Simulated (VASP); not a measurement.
# Ta (C2/m) in VASP: further runs

The runs below take Ta through single point, with PBE.

All numbers are computed with VASP 6.6.1; they aren't measurements. Logs are shortened: lines on timing, memory, paths and dates and some standing lists are left out, and cuts for length are marked.

### Step 1. The cell of the first run

It takes space group C2/m (No. 12, monoclinic). The conventional cell has a = 3.319 Å, b = 4.693 Å, c = 9.393 Å, α = 90.00°, β = 92.02°, γ = 90.00°. Ta (site symmetry m) has 14 Ta at 2.70 to 3.34 Å within 3.6 Å. Within 3.8 Å of Ta (site symmetry m) lie 14 Ta at 2.87 to 3.32 Å.

### Step 2. Single point, PBE (the part above a cut slid along it)

Contents of INCAR:

```
PREC = Accurate
ENCUT = 500
EDIFF = 1E-6
ISMEAR = 0
SIGMA = 0.15
LREAL = F
LASPH = T
NELM = 120
ALGO = Normal
ISIF = 2
LWAVE = F
LCHARG = F
GGA = PE
NBANDS = 30
GGA_COMPAT = F
```

Contents of KPOINTS:

```
regular mesh
0
Gamma
  22 22 7
```

Contents of POSCAR:

```
Ta
1.0
   -1.6593948201      1.6593948201     -1.6593948201
   -1.6593948201     -1.6593948201      1.6593948201
   -0.3318789640      6.6375792803      6.6375792803
Ta
4
Direct
   -0.0875000000     -0.0875000000      0.8750000000
    0.4875000000      0.4875000000      0.1250000000
   -0.0375000000     -0.0375000000      0.3750000000
    0.4375000000      0.4375000000      0.6250000000
```

Potentials or basis: VASP PAW PBE potentials, release 64 (Ta_pv).

Launch:

```console
$ cat potpaw_PBE.64/Ta_pv/POTCAR > POTCAR
$ mpirun -np 1 vasp_std > vasp.out
```

OUTCAR:

```text
PREC = Accurate
   ENCUT = 500
   EDIFF = 1E-6
   ISMEAR = 0
   LREAL = F
   LASPH = T
   NELM = 120
   ISIF = 2
   GGA = PE

 ion  position               nearest neighbor table
   1  0.913  0.913  0.875-   2 2.70   4 2.87   4 2.87   2 3.08   4 3.32   4 3.32   2 3.34   2 3.34

   2  0.487  0.487  0.125-   1 2.70   3 2.87   3 2.87   1 3.08   3 3.32   3 3.32   1 3.34   1 3.34

   3  0.962  0.962  0.375-   2 2.87   4 2.87   2 2.87   4 2.87   2 3.32   4 3.32   4 3.32   2 3.32

   4  0.438  0.438  0.625-   1 2.87   3 2.87   3 2.87   1 2.87   3 3.32   1 3.32   1 3.32   3 3.32

  LATTYP: Found a base centered monoclinic cell.
 ALAT       =     3.3187896402
 B/A-ratio  =     1.4142135624
 C/A-ratio  =     2.8301943396
 COS(beta)  =    -0.0353332627

  Lattice vectors:

 A1 = (   1.6593948201,  -1.6593948201,   1.6593948201)
 A2 = (   1.6593948201,   1.6593948201,  -1.6593948201)
 A3 = (  -0.3318789640,   6.6375792803,   6.6375792803)

Analysis of symmetry for initial positions (statically):
=====================================================================
 Subroutine PRICEL returns:
 Original cell was already a primitive cell.

 Routine SETGRP: Setting up the symmetry group for a
 base centered monoclinic supercell.

 Subroutine GETGRP returns: Found  4 space group operations
 (whereof  2 operations were pure point group operations)
 out of a pool of  4 trial point group operations.

The static configuration has the point symmetry C_1h.
 The point group associated with its full space group is C_2h.

Analysis of symmetry for dynamics (positions and initial velocities):
=====================================================================
 Subroutine PRICEL returns:
 Original cell was already a primitive cell.

 Routine SETGRP: Setting up the symmetry group for a
 base centered monoclinic supercell.

 Subroutine GETGRP returns: Found  4 space group operations
 (whereof  2 operations were pure point group operations)
 out of a pool of  4 trial point group operations.

The dynamic configuration has the point symmetry C_1h.
 The point group associated with its full space group is C_2h.

[... 94 lines left out ...]
   ISTART =      0    job   : 0-new  1-cont  2-samecut
   ICHARG =      2    charge: 1-file 2-atom 10-const
   ISPIN  =      1    spin polarized calculation?
   LNONCOLLINEAR =      F non collinear calculations
   LSORBIT =      F    spin-orbit coupling
   LASPH  =      T    aspherical Exc in radial PAW
   ENCUT  =  500.0 eV  36.75 Ry    6.06 a.u.   5.24  5.24 17.13*2*pi/ulx,y,z
   NELM   =    120;   NELMIN=  2; NELMDL= -5     # of ELM steps
   EDIFF  = 0.1E-05   stopping-criterion for ELM
   LREAL  =      F    real-space projection
   EDIFFG = 0.1E-04   stopping-criterion for IOM
   NSW    =      0    number of steps for IOM
   IBRION =     -1    ionic relax: 0-MD 1-quasi-New 2-CG
   NFREE  =      0    steps in history (QN), initial steepest desc. (CG)
   ISIF   =      2    stress and relaxation
   ISYM   =      2    0-nonsym 1-usesym 2-fastsym
   POTIM  = 0.5000    time-step for ionic-motion
   TEBEG  =    0.0;   TEEND  =   0.0 temperature during run
   PSTRESS=    0.0 pullay stress
   NELECT =      44.0000    total number of electrons
   NUPDOWN=      -1.0000    fix difference up-down
   EMIN   =  10.00;   EMAX   =-10.00  energy-range for DOS
   EFERMI =   0.00;   METHOD = LEGACY
   ISMEAR =     0;   SIGMA  =   0.15  broadening in eV -4-tet -1-fermi 0-gaus
   EFERMI_NEDOS =   21; number of points for ismear=-14 and -15
   IALGO  =     38    algorithm
   IMIX   =      4    mixing-type and parameters
     AMIX     =   0.40;   BMIX     =  1.00
     AMIX_MAG =   1.60;   BMIX_MAG =  1.00
  volume/ion in A,a.u.               =      18.28       123.34
  Fermi-wavevector in a.u.,A,eV,Ry     =   1.382195  2.611970 25.993429  1.910463
  Thomas-Fermi vector in A             =   2.506909
   LORBIT       =      0    0 simple, 1 ext, 2 COOP (PROOUT), +10 PAW based schemes
   GGA     = PE    functional components
   LHFCALC =     F    Hartree Fock is set to
   AEXX    =    0.0000 exact exchange contribution
   IVDW    =     0    specifies the selected vdW correction
   LEPSILON=     F    determine dielectric tensor
   LRPA    =     F    only Hartree local field effects (RPA)
 non-spin polarized calculation
 Gauss-broadening in eV      SIGMA  =   0.15
  energy-cutoff  :      500.00
  volume of cell :       73.11
 maximum number of plane-waves:      1877
 NGX is ok and might be reduce to    24

 number of electron      44.0000003 magnetization

 Free energy of the ion-electron system (eV)
  ---------------------------------------------------
  ext. energy  EPLUGINS =         0.00000000
  ---------------------------------------------------
  free energy    TOTEN  =       -47.16261079 eV

  energy without entropy =      -47.10060501  energy(sigma->0) =      -47.13160790

 E-fermi :   5.3801     XC(G=0): -12.5396

 val. band max:        5.3798844578   @ k =  -0.4545   0.0000   0.4286
 cond. band min:       5.3802251694   @ k =   0.3182   0.1364   0.0000
 fundamental gap:      0.0003407117
 Fermi energy:         5.3801214822

 k-point     1 :       0.0000    0.0000    0.0000
  band No.  band energies     occupation
      1     -28.9116      2.00000
      2     -28.3835      2.00000
      3     -28.3277      2.00000
      4     -28.1112      2.00000
      5     -27.9567      2.00000
      6     -27.9288      2.00000
[... 781 lines left out ...]
     29       9.8396      0.00000
     30      10.2076      0.00000

 [... further k-points ...]

------------------------ aborting loop because EDIFF is reached ----------------------------------------

  FORCE on cell =-STRESS in cart. coord.  units (eV):
  Direction    XX          YY          ZZ          XY          YZ          ZX
  --------------------------------------------------------------------------------------
  -------------------------------------------------------------------------------------
  Total        0.0643164      0.3874007      0.3874007      0.6977291      0.0753011      0.6977293
  in kB        1.4094936      8.4898859      8.4898859     15.2907318      1.6502232     15.2907353
  external PRESSURE =       6.1297551 kB  Pullay stress =       0.0000000 kB

 VOLUME and BASIS-vectors are now :
 -----------------------------------------------------------------------------
  energy-cutoff  :      500.00
  volume of cell :       73.11
      direct lattice vectors                 reciprocal lattice vectors
    -1.659394820  1.659394820 -1.659394820    -0.301314668  0.143124468 -0.158190201
    -1.659394820 -1.659394820  1.659394820    -0.301314668 -0.158190201  0.143124468
    -0.331878964  6.637579280  6.637579280     0.000000000  0.075328667  0.075328667

 POSITION                                       TOTAL-FORCE (eV/Angst)
 -----------------------------------------------------------------------------------
     -3.31879      5.80788      5.80788        -0.816908     -0.207488     -0.207488
     -1.65939      0.82970      0.82970         0.816908      0.207488      0.207488
     -3.31879      2.48909      2.48909        -0.234067      0.009957      0.009957
     -1.65939      4.14849      4.14849         0.234067     -0.009957     -0.009957
 -----------------------------------------------------------------------------------
    total drift:                               -0.000002     -0.000001     -0.000001

  FREE ENERGIE OF THE ION-ELECTRON SYSTEM (eV)
  ---------------------------------------------------
  free  energy   TOTEN  =       -47.1626107919 eV

  energy  without entropy=      -47.1006050107  energy(sigma->0) =      -47.13160790
```

stdout:

```text
POSCAR found type information on POSCAR Ta
 POSCAR found :  1 types and       4 ions
 scaLAPACK will be used
 LDA part: xc-table for (Slater+PW92), standard interpolation
 POSCAR, INCAR and KPOINTS ok, starting setup
 FFT: planning ... GRIDC
 FFT: planning ... GRID_SOFT
 FFT: planning ... GRID
 WAVECAR not read
 entering main loop
```

It took 10 min on 1 thread of Intel Xeon 6975P-C (Granite Rapids), shared host; peak memory 1.2 GiB.

What came out:

```
Free energy            : -47.1626 eV
Pressure               : 0.6 GPa
Largest force          : 0.868 eV/Å
Band gap on the k mesh : zero (bands 22 and 23 overlap by 1.94 eV)
```

Forces in eV/Å, atoms in the order of the input:
```
Ta  -0.817 -0.207 -0.207
Ta   0.817  0.207  0.207
Ta  -0.234  0.010  0.010
Ta   0.234 -0.010 -0.010
```

Stress tensor (GPa, compression positive):
```
0.14 1.53 1.53
1.53 0.85 0.17
1.53 0.17 0.85
```

Caveat: the cell differs from its parent crystal (the part above a cut slid along it); spin-orbit coupling is left out, which moves the levels of the heavy elements.

### Step 3. Single point, PBE (the part above a cut slid along it)

Contents of INCAR:

```
ALGO = Normal
EDIFF = 1E-6
ENCUT = 500
GGA = PE
GGA_COMPAT = False
ISIF = 2
ISMEAR = 0
LASPH = True
LCHARG = False
LREAL = False
LWAVE = False
NBANDS = 30
NELM = 120
PREC = Accurate
SIGMA = 0.15
```

Contents of KPOINTS:

```
k-points
0
Gamma
  22 22 7
```

Contents of POSCAR:

```
Ta
1.0
   -1.6593948201      1.6593948201     -1.6593948201
   -1.6593948201     -1.6593948201      1.6593948201
   -0.9956368921      6.6375792803      6.6375792803
Ta
4
Direct
   -0.2625000000     -0.2625000000      0.8750000000
    0.4625000000      0.4625000000      0.1250000000
   -0.1125000000     -0.1125000000      0.3750000000
    0.3125000000      0.3125000000      0.6250000000
```

Potentials or basis: VASP PAW PBE potentials, release 64 (Ta_pv).

Launch:

```console
$ cat potpaw_PBE.64/Ta_pv/POTCAR > POTCAR
$ mpirun -np 1 vasp_std > vasp.out
```

Wall time 32 min (1 thread of Oxide Virtual Turin-like, shared host); peak memory 1.2 GiB.

It converged, with:

```yaml
Free_energy: -46.4199 eV
Pressure: 3.2 GPa
Largest_force: 2.930 eV/Å
Band_gap_on_the_k_mesh: zero (bands 22 and 23 overlap by 1.23 eV)
```

Forces in eV/Å, atoms in the order of the input:
```
Ta  -1.732 -1.671 -1.671
Ta   1.732  1.671  1.671
Ta  -0.360 -0.082 -0.082
Ta   0.360  0.082  0.082
```

Stress tensor (GPa, compression positive):
```
-0.72  3.92  3.92
 3.92  5.12  3.35
 3.92  3.35  5.12
```

Levels at points of the mesh, in eV from the Fermi level:
| k point | band 18 | band 19 | band 20 | band 21 | band 22 | band 23 | band 24 | band 25 | band 26 | band 27 |
| --- | --- | --- | --- | --- | --- | --- | --- | --- | --- | --- |
| (0.00, 0.00, 0.00) | -1.11 | -1.09 | -0.24 | 0.13 | 0.28 | 0.30 | 1.25 | 1.48 | 2.29 | 3.15 |
| (0.50, 0.00, 0.00) | -1.94 | -1.42 | -0.94 | -0.67 | -0.29 | 1.06 | 2.25 | 2.38 | 3.57 | 3.62 |
| (0.50, 0.50, 0.00) | -2.07 | -1.86 | -1.16 | -0.26 | 0.42 | 1.46 | 2.30 | 2.53 | 3.92 | 4.82 |

Caveat: the cell differs from its parent crystal (the part above a cut slid along it); the stress differs along the axes, from -1 to 5 GPa; spin-orbit coupling is left out, which moves the levels of the heavy elements; forces of over 1 eV/Å act on the atoms, so gaps and moduli don't describe the material at rest.

### Step 4. Single point, PBE (the part above a cut slid along it)

Contents of INCAR:

```
SYSTEM = Ta
PREC = Accurate
ENCUT = 500
EDIFF = 1E-6
ISMEAR = 0
SIGMA = 0.15
LREAL = .False.
LASPH = .True.
NELM = 120
ALGO = Normal
ISIF = 2
LWAVE = .False.
LCHARG = .False.
GGA = PE
NBANDS = 30
GGA_COMPAT = .False.
```

Contents of KPOINTS:

```
Automatic mesh
0
Gamma
  22 22 7
  0 0 0
```

Contents of POSCAR:

```
Ta
1.0
   -1.6593948201      1.6593948201     -1.6593948201
   -1.6593948201     -1.6593948201      1.6593948201
   -1.3275158561      6.6375792803      6.6375792803
Ta
4
Direct
   -0.3500000000     -0.3500000000      0.8750000000
    0.4500000000      0.4500000000      0.1250000000
   -0.1500000000     -0.1500000000      0.3750000000
    0.2500000000      0.2500000000      0.6250000000
```

Launch:

```console
$ cat potpaw_PBE.64/Ta_pv/POTCAR > POTCAR
$ mpirun -np 1 vasp_std > vasp.out
```

Run time: 59 min. Hardware: 1 thread of Oxide Virtual Turin-like, shared host; peak memory 1.2 GiB.

Results (log left out):

```
Free energy            : -45.9589 eV
Pressure               : 5.0 GPa
Largest force          : 4.130 eV/Å
Band gap on the k mesh : zero (bands 22 and 23 overlap by 1.00 eV)
```

Forces in eV/Å, atoms in the order of the input:
```
Ta  -1.322 -2.767 -2.767
Ta   1.322  2.767  2.767
Ta  -0.232 -0.248 -0.248
Ta   0.232  0.248  0.248
```

Stress tensor (GPa, compression positive):
```
-2.10  3.16  3.16
 3.16  8.51  5.83
 3.16  5.83  8.51
```

Levels at points of the mesh, in eV from the Fermi level:
```
           k point  band 19  band 20  band 21  band 22  band 23  band 24  band 25  band 26
(0.00, 0.00, 0.00)    -1.33     0.01     0.19     0.26     0.40     1.28     1.45     1.58
(0.50, 0.00, 0.00)    -1.38    -1.01    -0.47    -0.20     0.96     1.82     2.39     3.54
(0.50, 0.50, 0.00)    -1.87    -1.01    -0.90     0.19     1.43     2.42     2.87     3.95
```

Caveat: the cell differs from its parent crystal (the part above a cut slid along it); the stress differs along the axes, from -2 to 9 GPa; spin-orbit coupling is left out, which moves the levels of the heavy elements; forces of over 1 eV/Å act on the atoms, so gaps and moduli don't describe the material at rest.

### Step 5. Overview

| cell | gap on the mesh (eV) | pressure (GPa) | largest force (eV/Å) |
| --- | --- | --- | --- |
| a = 2.874, b = 2.874, c = 9.393 Å, angles 88.8, 88.8, 109.5°, 4 atoms | none | 0.6 | 0.87 |
| a = 2.874, b = 2.874, c = 9.440 Å, angles 86.5, 86.5, 109.5°, 4 atoms | none | 3.2 | 2.93 |
| a = 2.874, b = 2.874, c = 9.480 Å, angles 85.4, 85.4, 109.5°, 4 atoms | none | 5.0 | 4.13 |

Alike in all rows: task single point; level PBE; potentials or basis VASP PAW PBE potentials, release 64 (Ta_pv); no spin polarisation; k mesh 22 × 22 × 7; cutoff (eV) 500; smearing gaussian 0.15 eV.

Caveats: spin-orbit coupling is left out, which moves the levels of the heavy elements; forces of over 1 eV/Å act on the atoms, so gaps and moduli don't describe the material at rest (at least some runs); the stress differs along the axes, from -1 to 5 GPa (at least some runs); the stress differs along the axes, from -2 to 9 GPa (at least some runs).

Absolute energies hang on the potentials; compare differences alone.
